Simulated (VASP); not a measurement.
# Al2Au (Fm-3m) in VASP: single point with LDA

Aim: the single point of Al2Au with LDA.

Program: VASP 6.6.1. These are calculated values, not measurements. Logs are shortened: lines on timing, memory, paths and dates and some standing lists are left out, and cuts for length are marked.

## 1. The cell of the first run

Symmetry: Fm-3m, No. 225, cubic system. The conventional cell has a = 6.078 Å, b = 6.078 Å, c = 6.078 Å, α = 90.00°, β = 90.00°, γ = 90.00°. Within 3.5 Å of Al (site symmetry -43m) lie 4 Au at 2.63 Å and 6 Al at 3.04 Å. Au (site symmetry m-3m) has 8 Al at 2.63 Å within 3.5 Å.

## 2. Single point, LDA (strained)

Contents of INCAR:

```
SYSTEM = Al2Au
ALGO = Normal ; EDIFF = 1E-6
ENCUT = 500 ; GGA_COMPAT = .False.
ISIF = 2 ; ISMEAR = 0
LASPH = .True. ; LCHARG = .False.
LREAL = .False. ; LWAVE = .False.
NBANDS = 16 ; NELM = 120
PREC = Accurate ; SIGMA = 0.1
```

Contents of KPOINTS:

```
k-points
0
Gamma
  12 12 12
  0 0 0
```

Contents of POSCAR:

```
Al2Au
1.0
    0.0000000000      3.0391200000      3.0391200000
    3.0391200000      0.0000000000      3.0391200000
    3.0391200000      3.0391200000      0.0000000000
Al Au
2 1
Direct
    0.2500000000      0.2500000000      0.2500000000
    0.7500000000      0.7500000000      0.7500000000
    0.0000000000      0.0000000000      0.0000000000
```

Potentials or basis: VASP PAW LDA potentials, release 64 (Al, Au).

Started as:

```bash
cat potpaw_LDA.64/Al/POTCAR potpaw_LDA.64/Au/POTCAR > POTCAR
mpirun -np 1 vasp_std > vasp.out
```

OUTCAR:

```text
SYSTEM = Al2Au
   EDIFF = 1E-6
   ENCUT = 500
   ISIF = 2
   ISMEAR = 0
   LASPH = .True.
   LREAL = .False.
   NELM = 120
   PREC = Accurate

 ion  position               nearest neighbor table
   1  0.250  0.250  0.250-   3 2.63   3 2.63   3 2.63   3 2.63   2 3.04   2 3.04   2 3.04   2 3.04
                             2 3.04   2 3.04
   2  0.750  0.750  0.750-   3 2.63   3 2.63   3 2.63   3 2.63   1 3.04   1 3.04   1 3.04   1 3.04
                             1 3.04   1 3.04
   3  0.000  0.000  0.000-   2 2.63   2 2.63   2 2.63   1 2.63   1 2.63   1 2.63   2 2.63   1 2.63

  LATTYP: Found a face centered cubic cell.
 ALAT       =     6.0782400000

  Lattice vectors:

 A1 = (   0.0000000000,   3.0391200000,   3.0391200000)
 A2 = (   3.0391200000,   0.0000000000,   3.0391200000)
 A3 = (   3.0391200000,   3.0391200000,   0.0000000000)

Analysis of symmetry for initial positions (statically):
=====================================================================
 Subroutine PRICEL returns:
 Original cell was already a primitive cell.

 Routine SETGRP: Setting up the symmetry group for a
 face centered cubic supercell.

 Subroutine GETGRP returns: Found 48 space group operations
 (whereof 48 operations were pure point group operations)
 out of a pool of 48 trial point group operations.

The static configuration has the point symmetry O_h .

Analysis of symmetry for dynamics (positions and initial velocities):
=====================================================================
 Subroutine PRICEL returns:
 Original cell was already a primitive cell.

 Routine SETGRP: Setting up the symmetry group for a
 face centered cubic supercell.

 Subroutine GETGRP returns: Found 48 space group operations
 (whereof 48 operations were pure point group operations)
 out of a pool of 48 trial point group operations.

The dynamic configuration has the point symmetry O_h .

 Subroutine INISYM returns: Found 48 space group operations
 (whereof 48 operations are pure point group operations),
 and found     1 'primitive' translations

----------------------------------------------------------------------------------------

                                     Primitive cell

  volume of cell :      56.1401

  direct lattice vectors                    reciprocal lattice vectors
     0.000000000  3.039120000  3.039120000    -0.164521309  0.164521309  0.164521309
     3.039120000  0.000000000  3.039120000     0.164521309 -0.164521309  0.164521309
     3.039120000  3.039120000  0.000000000     0.164521309  0.164521309 -0.164521309

  length of vectors
     4.297964722  4.297964722  4.297964722     0.284959266  0.284959266  0.284959266

  position of ions in fractional coordinates (direct lattice)
     0.250000000  0.250000000  0.250000000
     0.750000000  0.750000000  0.750000000
     0.000000000  0.000000000  0.000000000

  ion indices of the primitive-cell ions
   primitive index   ion index
                 1           1
                 2           2
                 3           3

----------------------------------------------------------------------------------------

 KPOINTS: k-points

Automatic generation of k-mesh.
 Grid dimensions read from file:
 generate k-points for:   12   12   12

 Generating k-lattice:

  Cartesian coordinates                     Fractional coordinates (reciprocal lattice)
    -0.013710109  0.013710109  0.013710109     0.083333333  0.000000000  0.000000000
     0.013710109 -0.013710109  0.013710109     0.000000000  0.083333333  0.000000000
     0.013710109  0.013710109 -0.013710109     0.000000000  0.000000000  0.083333333

  Length of vectors
     0.023746605  0.023746605  0.023746605

  Shift w.r.t. Gamma in fractional coordinates (k-lattice)
     0.000000000  0.000000000  0.000000000

 Subroutine IBZKPT returns following result:
 ===========================================

 Found     72 irreducible k-points:

 Following reciprocal coordinates:
            Coordinates               Weight
  0.000000  0.000000  0.000000      1.000000
  0.083333  0.000000  0.000000      8.000000
  0.166667  0.000000  0.000000      8.000000
  0.250000  0.000000  0.000000      8.000000
  0.333333  0.000000  0.000000      8.000000
  0.416667  0.000000  0.000000      8.000000
[... 16 lines left out ...]
  0.500000  0.166667  0.000000     24.000000
 -0.416667  0.166667  0.000000     24.000000
 [... further k-points ...]
   k-points           NKPTS =     72   k-points in BZ     NKDIM =     72   number of bands    NBANDS=     16
   number of dos      NEDOS =    301   number of ions     NIONS =      3
   total plane-waves  NPLWV =  32768
   dimension x,y,z NGX =    32 NGY =   32 NGZ =   32
   dimension x,y,z NGXF=    64 NGYF=   64 NGZF=   64
   ions per type =               2   1
   NGX,Y,Z   is equivalent  to a cutoff of  12.38, 12.38, 12.38 a.u.
   NGXF,Y,Z  is equivalent  to a cutoff of  24.76, 24.76, 24.76 a.u.
 SYSTEM =  Al2Au
   PREC   = accura    normal or accurate (medium, high low for compatibility)
   ISTART =      0    job   : 0-new  1-cont  2-samecut
   ICHARG =      2    charge: 1-file 2-atom 10-const
   ISPIN  =      1    spin polarized calculation?
   LNONCOLLINEAR =      F non collinear calculations
   LSORBIT =      F    spin-orbit coupling
   LASPH  =      T    aspherical Exc in radial PAW
   ENCUT  =  500.0 eV  36.75 Ry    6.06 a.u.   7.84  7.84  7.84*2*pi/ulx,y,z
   NELM   =    120;   NELMIN=  2; NELMDL= -5     # of ELM steps
   EDIFF  = 0.1E-05   stopping-criterion for ELM
   LREAL  =      F    real-space projection
   EDIFFG = 0.1E-04   stopping-criterion for IOM
   NSW    =      0    number of steps for IOM
   IBRION =     -1    ionic relax: 0-MD 1-quasi-New 2-CG
   NFREE  =      0    steps in history (QN), initial steepest desc. (CG)
   ISIF   =      2    stress and relaxation
   ISYM   =      2    0-nonsym 1-usesym 2-fastsym
   POTIM  = 0.5000    time-step for ionic-motion
   TEBEG  =    0.0;   TEEND  =   0.0 temperature during run
   PSTRESS=    0.0 pullay stress
   NELECT =      17.0000    total number of electrons
   NUPDOWN=      -1.0000    fix difference up-down
   EMIN   =  10.00;   EMAX   =-10.00  energy-range for DOS
   EFERMI =   0.00;   METHOD = LEGACY
   ISMEAR =     0;   SIGMA  =   0.10  broadening in eV -4-tet -1-fermi 0-gaus
   EFERMI_NEDOS =   21; number of points for ismear=-14 and -15
   IALGO  =     38    algorithm
   IMIX   =      4    mixing-type and parameters
     AMIX     =   0.40;   BMIX     =  1.00
     AMIX_MAG =   1.60;   BMIX_MAG =  1.00
  volume/ion in A,a.u.               =      18.71       126.28
  Fermi-wavevector in a.u.,A,eV,Ry     =   1.099343  2.077457 16.443395  1.208555
  Thomas-Fermi vector in A             =   2.235736
   LORBIT       =      0    0 simple, 1 ext, 2 COOP (PROOUT), +10 PAW based schemes
   GGA     = CA    functional components
   LHFCALC =     F    Hartree Fock is set to
   AEXX    =    0.0000 exact exchange contribution
   IVDW    =     0    specifies the selected vdW correction
   LEPSILON=     F    determine dielectric tensor
   LRPA    =     F    only Hartree local field effects (RPA)
 non-spin polarized calculation
 Gauss-broadening in eV      SIGMA  =   0.10
  energy-cutoff  :      500.00
  volume of cell :       56.14
 maximum number of plane-waves:      1458
   NGX = 15   NGY = 15   NGZ = 15

 number of electron      17.0000002 magnetization

 Free energy of the ion-electron system (eV)
  ---------------------------------------------------
  ext. energy  EPLUGINS =         0.00000000
  ---------------------------------------------------
  free energy    TOTEN  =       -14.22624764 eV

  energy without entropy =      -14.22163934  energy(sigma->0) =      -14.22394349

 E-fermi :   7.1612     XC(G=0): -10.5484

 val. band max:        7.1478514476   @ k =   0.5000   0.1667   0.0833
 cond. band min:       7.1666743224   @ k =  -0.2500   0.0833   0.0000
 fundamental gap:      0.0188228747
 Fermi energy:         7.1611526824

 k-point     1 :       0.0000    0.0000    0.0000
  band No.  band energies     occupation
      1      -3.1121      2.00000
      2       0.7394      2.00000
      3       0.7394      2.00000
      4       0.7394      2.00000
      5       1.6637      2.00000
      6       1.6637      2.00000
[... 8 lines left out ...]
     15      12.7408      0.00000
     16      12.7408      0.00000

 k-point     2 :       0.0833    0.0000    0.0000
  band No.  band energies     occupation
      1      -3.0237      2.00000
      2       0.7086      2.00000
      3       0.7614      2.00000
      4       0.7614      2.00000
      5       1.6589      2.00000
      6       1.6589      2.00000
[... 8 lines left out ...]
     15      12.5304      0.00000
     16      12.5601      0.00000

 k-point     3 :       0.1667    0.0000    0.0000
  band No.  band energies     occupation
      1      -2.7633      2.00000
      2       0.6308      2.00000
      3       0.8189      2.00000
      4       0.8189      2.00000
      5       1.6518      2.00000
      6       1.6518      2.00000
[... 8 lines left out ...]
     15      12.5470      0.00000
     16      12.6434      0.00000

 k-point     4 :       0.2500    0.0000    0.0000
  band No.  band energies     occupation
      1      -2.3489      2.00000
      2       0.5460      2.00000
      3       0.8881      2.00000
      4       0.8881      2.00000
      5       1.6605      2.00000
      6       1.6605      2.00000
[... 8 lines left out ...]
     15      13.3638      0.00000
     16      13.3638      0.00000
[... 324 lines left out ...]
 k-point    22 :       0.4167    0.1667    0.0000
  band No.  band energies     occupation
      1      -1.3354      2.00000
      2       0.3717      2.00000
      3       1.0306      2.00000
      4       1.0754      2.00000
      5       1.6291      2.00000
      6       1.8062      2.00000
[... 8 lines left out ...]
     15      16.2489      0.00000
     16      16.5393      0.00000

 k-point    23 :       0.5000    0.1667    0.0000
  band No.  band energies     occupation
      1      -0.9066      2.00000
      2       0.4807      2.00000
      3       1.0594      2.00000
      4       1.0980      2.00000
      5       1.7856      2.00000
      6       1.7861      2.00000
[... 8 lines left out ...]
     15      16.1573      0.00000
     16      16.8470      0.00000

 k-point    24 :      -0.4167    0.1667    0.0000
  band No.  band energies     occupation
      1      -0.8425      2.00000
      2       0.5410      2.00000
      3       1.1014      2.00000
      4       1.1086      2.00000
      5       1.6970      2.00000
      6       1.7165      2.00000
[... 8 lines left out ...]
     15      15.2647      0.00000
     16      15.6521      0.00000

 [... further k-points ...]

------------------------ aborting loop because EDIFF is reached ----------------------------------------

  FORCE on cell =-STRESS in cart. coord.  units (eV):
  Direction    XX          YY          ZZ          XY          YZ          ZX
  --------------------------------------------------------------------------------------
  -------------------------------------------------------------------------------------
  Total       -2.1737997     -2.1737997     -2.1737997      0.0000000     -0.0000000     -0.0000000
  in kB      -62.0378256    -62.0378256    -62.0378256      0.0000000     -0.0000000     -0.0000000
  external PRESSURE =     -62.0378256 kB  Pullay stress =       0.0000000 kB

 VOLUME and BASIS-vectors are now :
 -----------------------------------------------------------------------------
  energy-cutoff  :      500.00
  volume of cell :       56.14
      direct lattice vectors                 reciprocal lattice vectors
     0.000000000  3.039120000  3.039120000    -0.164521309  0.164521309  0.164521309
     3.039120000  0.000000000  3.039120000     0.164521309 -0.164521309  0.164521309
     3.039120000  3.039120000  0.000000000     0.164521309  0.164521309 -0.164521309

 POSITION                                       TOTAL-FORCE (eV/Angst)
 -----------------------------------------------------------------------------------
      1.51956      1.51956      1.51956         0.000000      0.000000     -0.000000
      4.55868      4.55868      4.55868        -0.000000     -0.000000     -0.000000
      0.00000      0.00000      0.00000         0.000000      0.000000      0.000000
 -----------------------------------------------------------------------------------
    total drift:                                0.000000     -0.000000      0.000000

  FREE ENERGIE OF THE ION-ELECTRON SYSTEM (eV)
  ---------------------------------------------------
  free  energy   TOTEN  =       -14.2262476410 eV

  energy  without entropy=      -14.2216393389  energy(sigma->0) =      -14.22394349
```

It took 47 s on 1 thread of Intel Xeon 8481C, shared host; peak memory 0.19 GiB.

What came out:

```
Free energy            : -14.2262 eV
Pressure               : -6.2 GPa
Band gap on the k mesh : zero (an odd number of electrons rules out a gap without spin polarisation)
```

Levels at points of the mesh, in eV from the Fermi level:
| k point | band 7 | band 8 | band 9 | band 10 | band 11 | band 12 |
| --- | --- | --- | --- | --- | --- | --- |
| (0.00, 0.00, 0.00) | 1.83 | 2.93 | 2.93 | 2.93 | 3.74 | 3.74 |
| (0.50, 0.00, 0.00) | -5.34 | 0.38 | 0.38 | 3.14 | 3.21 | 3.70 |
| (0.50, 0.50, 0.00) | -4.92 | -2.01 | -2.01 | 0.99 | 2.06 | 7.66 |

Caveat: the cell differs from its parent crystal (strained); the cell stands under tension; spin-orbit coupling is left out, which moves the levels of the heavy elements.
